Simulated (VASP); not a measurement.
# Ga2P2H in VASP: a series of runs

The runs below take Ga2P2H through single point, with revPBE+D3(BJ).

Everything below comes from runs of VASP 6.6.1. Logs are shortened: lines on timing, memory, paths and dates and some standing lists are left out, and cuts for length are marked.

## 1. The cell of the first run

The cell holds a slab with vacuum, 5 atoms: a = 3.854 Å, b = 3.854 Å, c = 19.088 Å, α = 90.00°, β = 90.00°, γ = 90.00°.

## 2. Single point, revPBE+D3(BJ)

Input file INCAR:

```
SYSTEM = Ga2P2H
  PREC = Accurate
  ENCUT = 400
  EDIFF = 1E-6
  ISMEAR = 1
  SIGMA = 0.01
  LREAL = .False.
  LASPH = .True.
  NELM = 120
  ALGO = Normal
  ISIF = 2
  LWAVE = .False.
  LCHARG = .True.
  LDIPOL = .True.
  IDIPOL = 3
  DIPOL = 0.5 0.5 0.493
  GGA = RE
  IVDW = 12
  LELF = .True.
  LVHAR = .True.
  LVACPOTAV = .True.
  NBANDS = 26
  GGA_COMPAT = .False.
  NELMDL = -8
```

Input file KPOINTS:

```
regular mesh
0
Gamma
  4 4 1
  0 0 0
```

Input file POSCAR:

```
Ga2P2H
1.0
    3.8540855109      0.0000000000      0.0000000000
    0.0000000000      3.8540855109      0.0000000000
    0.0000000000      0.0000000000     19.0878750000
Ga P H
2 2 1
Direct
    0.0000000000      0.0000000000      0.3457692383
    0.5000000000      0.5000000000      0.4885431197
    0.0000000000      0.5000000000      0.4171561790
    0.5000000000      0.0000000000      0.5599300603
    0.5000000000      0.0000000000      0.6542307617
```

Potentials or basis: VASP PAW PBE potentials, release 64 (Ga_d, P, H).

On the command line:

```
$ cat potpaw_PBE.64/Ga_d/POTCAR potpaw_PBE.64/P/POTCAR potpaw_PBE.64/H/POTCAR > POTCAR
$ mpirun -np 1 vasp_std > vasp.out
```

OUTCAR:

```text
SYSTEM = Ga2P2H
   PREC = Accurate
   ENCUT = 400
   EDIFF = 1E-6
   ISMEAR = 1
   LREAL = .False.
   LASPH = .True.
   NELM = 120
   ISIF = 2
   GGA = RE
   IVDW = 12
   NELMDL = -8
 IVDW          = 12

 ion  position               nearest neighbor table
   1  0.000  0.000  0.346-   3 2.36   3 2.36
   2  0.500  0.500  0.489-   4 2.36   4 2.36   3 2.36   3 2.36
   3  0.000  0.500  0.417-   2 2.36   2 2.36   1 2.36   1 2.36
   4  0.500  0.000  0.560-   5 1.80   2 2.36   2 2.36
   5  0.500  0.000  0.654-   4 1.80

  LATTYP: Found a simple tetragonal cell.
 ALAT       =     3.8540855109
 C/A-ratio  =     4.9526340155

  Lattice vectors:

 A1 = (   3.8540855109,   0.0000000000,   0.0000000000)
 A2 = (   0.0000000000,   3.8540855109,   0.0000000000)
 A3 = (   0.0000000000,   0.0000000000,  19.0878750000)

Analysis of symmetry for initial positions (statically):
=====================================================================
 Subroutine PRICEL returns:
 Original cell was already a primitive cell.

 Routine SETGRP: Setting up the symmetry group for a
 simple tetragonal supercell.

 Subroutine GETGRP returns: Found  4 space group operations
 (whereof  4 operations were pure point group operations)
 out of a pool of 16 trial point group operations.

The static configuration has the point symmetry C_2v.

Analysis of symmetry for dynamics (positions and initial velocities):
=====================================================================
 Subroutine PRICEL returns:
 Original cell was already a primitive cell.

 Routine SETGRP: Setting up the symmetry group for a
 simple tetragonal supercell.

 Subroutine GETGRP returns: Found  4 space group operations
 (whereof  4 operations were pure point group operations)
 out of a pool of 16 trial point group operations.

The dynamic configuration has the point symmetry C_2v.

 Subroutine INISYM returns: Found  4 space group operations
 (whereof  4 operations are pure point group operations),
 and found     1 'primitive' translations

----------------------------------------------------------------------------------------

                                     Primitive cell

  volume of cell :     283.5308

  direct lattice vectors                    reciprocal lattice vectors
     3.854085511  0.000000000  0.000000000     0.259464923  0.000000000  0.000000000
[... 73 lines left out ...]
   LASPH  =      T    aspherical Exc in radial PAW
   ENCUT  =  400.0 eV  29.40 Ry    5.42 a.u.   6.29  6.29 31.13*2*pi/ulx,y,z
   NELM   =    120;   NELMIN=  2; NELMDL= -8     # of ELM steps
   EDIFF  = 0.1E-05   stopping-criterion for ELM
   LREAL  =      F    real-space projection
[... 7 lines left out ...]
   TEBEG  =    0.0;   TEEND  =   0.0 temperature during run
   PSTRESS=    0.0 pullay stress
   NELECT =      37.0000    total number of electrons
   NUPDOWN=      -1.0000    fix difference up-down
   EMIN   =  10.00;   EMAX   =-10.00  energy-range for DOS
   EFERMI =   0.00;   METHOD = LEGACY
   ISMEAR =     1;   SIGMA  =   0.01  broadening in eV -4-tet -1-fermi 0-gaus
   EFERMI_NEDOS =   21; number of points for ismear=-14 and -15
   IALGO  =     38    algorithm
   IMIX   =      4    mixing-type and parameters
     AMIX     =   0.40;   BMIX     =  1.00
     AMIX_MAG =   1.60;   BMIX_MAG =  1.00
  volume/ion in A,a.u.               =      56.71       382.67
  Fermi-wavevector in a.u.,A,eV,Ry     =   0.830377  1.569185  9.381570  0.689526
  Thomas-Fermi vector in A             =   1.943084
   LORBIT       =      0    0 simple, 1 ext, 2 COOP (PROOUT), +10 PAW based schemes
   GGA     = RE    functional components
   LHFCALC =     F    Hartree Fock is set to
   AEXX    =    0.0000 exact exchange contribution
   IVDW    =    12    specifies the selected vdW correction
   LEPSILON=     F    determine dielectric tensor
   LRPA    =     F    only Hartree local field effects (RPA)
 non-spin polarized calculation
 Methfessel and Paxton  Order N= 1 SIGMA  =   0.01
  energy-cutoff  :      400.00
  volume of cell :      283.53
 maximum number of plane-waves:      5176
 NGX is ok and might be reduce to    28

 dipolmoment           0.000000      0.000000      0.000577 electrons x Angstroem

 number of electron      37.0000009 magnetization

 dipolmoment           0.000000      0.000000     -0.029483 electrons x Angstroem

 Free energy of the ion-electron system (eV)
  ---------------------------------------------------
  ext. energy  EPLUGINS =         0.00000000
  ---------------------------------------------------
  free energy    TOTEN  =       -16.89958282 eV

  energy without entropy =      -16.89961906  energy(sigma->0) =      -16.89959490

 E-fermi :  -1.6541     XC(G=0):  -3.9413

 val. band max:       -1.7031517846   @ k =   0.2500   0.2500   0.0000
 cond. band min:      -1.6457200256   @ k =   0.5000   0.5000   0.0000
 fundamental gap:      0.0574317590
 Fermi energy:        -1.6541388477

 k-point     1 :       0.0000    0.0000    0.0000
  band No.  band energies     occupation
      1     -16.7478      2.00000
      2     -16.6415      2.00000
      3     -16.6286      2.00000
      4     -16.5827      2.00000
      5     -16.5618      2.00000
      6     -16.5003      2.00000
[... 250 lines left out ...]
     25       3.8718      0.00000
     26       4.4235      0.00000

------------------------ aborting loop because EDIFF is reached ----------------------------------------

 Edisp (eV)   -1.68684

 E8    (eV) :    -1.1847

  FORCE on cell =-STRESS in cart. coord.  units (eV):
  Direction    XX          YY          ZZ          XY          YZ          ZX
  --------------------------------------------------------------------------------------
  -------------------------------------------------------------------------------------
  Total      -3.89063     2.02214    -5.27132     0.00000     0.00000     0.00000
  in kB     -21.98519    11.42674   -29.78720     0.00000     0.00000     0.00000
  external pressure =      -13.45 kB  Pullay stress =        0.00 kB

 VOLUME and BASIS-vectors are now :
 -----------------------------------------------------------------------------
  energy-cutoff  :      400.00
  volume of cell :      283.53
      direct lattice vectors                 reciprocal lattice vectors
     3.854085511  0.000000000  0.000000000     0.259464923  0.000000000  0.000000000
     0.000000000  3.854085511  0.000000000     0.000000000  0.259464923  0.000000000
     0.000000000  0.000000000 19.087875000     0.000000000  0.000000000  0.052389279

 POSITION                                       TOTAL-FORCE (eV/Angst)
 -----------------------------------------------------------------------------------
      0.00000      0.00000      6.60000         0.000000      0.000000     -0.626312
      1.92704      1.92704      9.32525         0.000000      0.000000      1.002469
      0.00000      1.92704      7.96263         0.000000      0.000000      0.353860
      1.92704      0.00000     10.68787         0.000000      0.000000      2.228910
      1.92704      0.00000     12.48788         0.000000      0.000000     -2.958928
 -----------------------------------------------------------------------------------
    total drift:                                0.000000      0.000000     -0.001909

  FREE ENERGIE OF THE ION-ELECTRON SYSTEM (eV)
  ---------------------------------------------------
  free  energy   TOTEN  =       -18.5864243638 eV

  energy  without entropy=      -18.5864606007  energy(sigma->0) =      -18.58643644

 vacuum level on the upper side and lower side of the slab         2.640         2.998
```

stdout:

```text
POSCAR found type information on POSCAR GaP H
 POSCAR found :  3 types and       5 ions
 scaLAPACK will be used
 -----------------------------------------------------------------------------
[... 23 lines left out ...]
|     Did not find any points to average over, which means that no vacuum     |
|     field-free region was found. Please increase the size of  your cell     |
|     in the dimension of the dipole correction to obtain accurate            |
|     workfunction values.                                                    |
|                                                                             |
 -----------------------------------------------------------------------------
```

Run time: 2.1 min. Hardware: 1 thread of Intel Xeon (Emerald Rapids), shared host; peak memory 0.32 GiB.

Results:

* Free energy: -18.5864 eV
* Largest force: 2.959 eV/Å
* Band gap on the k mesh: zero (an odd number of electrons rules out a gap without spin polarisation)
* Dispersion energy per atom: -0.337 eV

Forces on the atoms (eV/Å):
```
Ga   0.000  0.000 -0.626
Ga   0.000  0.000  1.002
P    0.000  0.000  0.354
P    0.000  0.000  2.229
H    0.000  0.000 -2.959
```

Caveat: the k points lie up to 0.41 Å⁻¹ apart, too coarse for converged energies and pressures of a metal; three body term missing; the PAW data sets were made with another functional, which shifts forces and pressure a little; an odd number of electrons without spin polarisation forces a metal; a magnetic or distorted state may lie lower.

## 3. Single point, revPBE+D3(BJ)

Input file INCAR:

```
ALGO = Normal ; DIPOL = 0.5 0.5 0.498
EDIFF = 1E-6 ; ENCUT = 400
GGA = RE ; GGA_COMPAT = False
IDIPOL = 3 ; ISIF = 2
ISMEAR = 1 ; IVDW = 12
LASPH = True ; LCHARG = True
LDIPOL = True ; LELF = True
LREAL = False ; LVACPOTAV = True
LVHAR = True ; LWAVE = False
NBANDS = 26 ; NELM = 120
NELMDL = -8 ; PREC = Accurate
SIGMA = 0.01
```

Input file KPOINTS:

```
k-points
0
Gamma
  4 4 1
```

Input file POSCAR:

```
Ga2P2H
1.0
    3.8540855109      0.0000000000      0.0000000000
    0.0000000000      3.8540855109      0.0000000000
    0.0000000000      0.0000000000     19.0878750000
Ga P H
2 2 1
Direct
    0.0000000000      0.0000000000      0.3536276301
    0.5000000000      0.5000000000      0.4964015114
    0.0000000000      0.5000000000      0.4250145708
    0.5000000000      0.0000000000      0.5677884521
    0.5000000000      0.0000000000      0.6463723699
```

Potentials or basis: VASP PAW PBE potentials, release 64 (Ga_d, P, H).

On the command line:

```
$ cat potpaw_PBE.64/Ga_d/POTCAR potpaw_PBE.64/P/POTCAR potpaw_PBE.64/H/POTCAR > POTCAR
$ mpirun -np 1 vasp_std > vasp.out
```

Run time: 2.6 min. Hardware: 1 thread of Intel Xeon (Emerald Rapids), shared host; peak memory 0.32 GiB.

The run converged. Its results:

* Free energy: -19.3270 eV
* Largest force: 1.324 eV/Å
* Band gap on the k mesh: zero (an odd number of electrons rules out a gap without spin polarisation)
* Dispersion energy per atom: -0.338 eV

Forces on the atoms (eV/Å):
```
Ga   0.000  0.000 -0.657
Ga   0.000  0.000  0.980
P    0.000  0.000  0.401
P    0.000  0.000  0.599
H    0.000  0.000 -1.324
```

Levels at points of the mesh, in eV from the Fermi level:
```csv
k point,band 15,band 16,band 17,band 18,band 19,band 20,band 21,band 22
"(0.00, 0.00, 0.00)",-2.49,-2.37,-1.07,-0.71,0.12,1.55,1.91,2.63
"(0.50, 0.00, 0.00)",-4.19,-2.16,-1.55,-1.39,-0.01,0.51,2.92,2.94
"(0.00, 0.50, 0.00)",-5.01,-2.68,-1.68,-0.93,0.42,1.97,2.67,3.89
"(0.50, 0.50, 0.00)",-4.92,-3.44,-3.34,-1.79,-0.05,0.01,2.64,2.81
```

Caveat: the k points lie up to 0.41 Å⁻¹ apart, too coarse for converged energies and pressures of a metal; three body term missing; the PAW data sets were made with another functional, which shifts forces and pressure a little; an odd number of electrons without spin polarisation forces a metal; a magnetic or distorted state may lie lower.

## 4. Single point, revPBE+D3(BJ)

Input file INCAR:

```
ALGO = Normal
DIPOL = 0.5 0.5 0.477
EDIFF = 1E-6
ENCUT = 400
GGA = RE
GGA_COMPAT = False
IDIPOL = 3
ISIF = 2
ISMEAR = 1
IVDW = 12
LASPH = True
LCHARG = False
LDIPOL = True
LREAL = False
LWAVE = False
NBANDS = 26
NELM = 120
NELMDL = -8
PREC = Accurate
SIGMA = 0.01
```

KPOINTS is that of step 3.

Input file POSCAR:

```
Ga2P2H
1.0
    3.8540855109      0.0000000000      0.0000000000
    0.0000000000      3.8540855109      0.0000000000
    0.0000000000      0.0000000000     19.0878750000
Ga P H
2 2 1
Direct
    0.0000000000      0.0000000000      0.3195745991
    0.5000000000      0.5000000000      0.4623484804
    0.0000000000      0.5000000000      0.3909615397
    0.5000000000      0.0000000000      0.5337354210
    0.5000000000      0.0000000000      0.6804254009
```

On the command line:

```
$ cat potpaw_PBE.64/Ga_d/POTCAR potpaw_PBE.64/P/POTCAR potpaw_PBE.64/H/POTCAR > POTCAR
$ mpirun -np 1 vasp_std > vasp.out
```

Run time: 2 min. Hardware: 1 thread of Intel Xeon 8481C, shared host; peak memory 0.33 GiB.

It converged, with:

- Free energy: -16.3618 eV
- Largest force: 1.224 eV/Å
- Band gap on the k mesh: zero (an odd number of electrons rules out a gap without spin polarisation)
- Dispersion energy per atom: -0.345 eV

Forces in eV/Å, atoms in the order of the input:
```
Ga   0.000  0.000 -0.295
Ga   0.000  0.000  1.132
P    0.000  0.000 -0.255
P    0.000  0.000  0.642
H    0.000  0.000 -1.224
```

Levels at points of the mesh, in eV from the Fermi level:
```
           k point  band 16  band 17  band 18  band 19  band 20  band 21
(0.00, 0.00, 0.00)    -2.27    -0.80    -0.69     0.51     0.62     1.95
(0.50, 0.00, 0.00)    -1.73    -1.58    -0.86    -0.26     0.55     1.02
(0.00, 0.50, 0.00)    -2.28    -1.61    -0.74     0.34     1.01     2.27
(0.50, 0.50, 0.00)    -3.08    -1.81    -1.32    -0.07     0.00     0.68
```

Caveat: the k points lie up to 0.41 Å⁻¹ apart, too coarse for converged energies and pressures of a metal; three body term missing; the PAW data sets were made with another functional, which shifts forces and pressure a little; an odd number of electrons without spin polarisation forces a metal; a magnetic or distorted state may lie lower.

## 5. The runs side by side

```csv
cell,gap on the mesh (eV),largest force (eV/Å)
"as given, atomic positions A",none,2.96
"as given, atomic positions B",none,1.32
"as given, atomic positions C",none,1.22
```

Alike in all rows: task single point; level revPBE+D3(BJ); potentials or basis VASP PAW PBE potentials, release 64 (Ga_d, P, H); no spin polarisation; k mesh 4 × 4 × 1; cutoff (eV) 400; smearing methfessel-paxton 0.01 eV.

Caveats: all runs use coarse meshes; three body term missing; the PAW data sets were made with another functional, which shifts forces and pressure a little; an odd number of electrons without spin polarisation forces a metal; a magnetic or distorted state may lie lower.

Absolute energies hang on the potentials; compare differences alone.

The gap in the log of VASP goes by the Fermi energy; the results here count the filled bands.